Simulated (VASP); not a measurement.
Runs of VASP 6.6.1 on Zn. The structure is that of space group R-3m (No. 166), or close to it. The cells are those of the table. 

```tsv
cell	further INCAR settings	gap on the mesh (eV)	pressure (GPa)
a = 2.528 Å, angles 105.4°, 1 atom	ALGO = Fast; EDIFF = 1e-07; NBANDS = 12	none	1.8
a = 2.476 Å, angles 100.1°, 1 atom	ALGO = Fast; EDIFF = 1e-07; NBANDS = 12	none	5.9
a = 3.082 Å, angles 116.4°, 1 atom	ALGO = Fast; EDIFF = 1e-06; NBANDS = 12	none	(b)
a = 2.416 Å, angles 93.6°, 1 atom	ALGO = Fast; EDIFF = 1e-06; NBANDS = 12	none	13.7
a = 2.417 Å, angles 86.0°, 1 atom	ALGO = Fast; EDIFF = 1e-06; NBANDS = 12	none	13.7
a = 3.108 Å, angles 116.4°, 1 atom	ALGO = Fast; EDIFF = 1e-06; NBANDS = 12	none	83.2
a = 2.935 Å, angles 114.8°, 1 atom	ALGO = Fast; EDIFF = 1e-07; NBANDS = 12	none	29.0
a = 2.437 Å, angles 86.0°, 1 atom	ALGO = Fast; EDIFF = 1e-06; NBANDS = 12	none	(a)
```

Alike in all rows: task single point; level LDA; potentials or basis VASP PAW LDA potentials, release 64 (Zn); no spin polarisation; k mesh 22 × 22 × 22; cutoff (eV) 520; smearing gaussian 0.15 eV.

Fill in the values left out.

(a) 10.4; (b) 91.3.

Caveats: the cell stands under pressure (at least some runs).

A gap of «none» marks levels without a gap at the run's occupations.

Run times: 8 timed runs behind this (LDA single point) needed 53 s to 2.9 min of wall time each (median 80 s), on one MPI rank of AMD EPYC 9R45 (Zen 5). Launch command: `mpirun -np 1 vasp_std > vasp.out`. The hosts were shared with other jobs, which can slow a run.
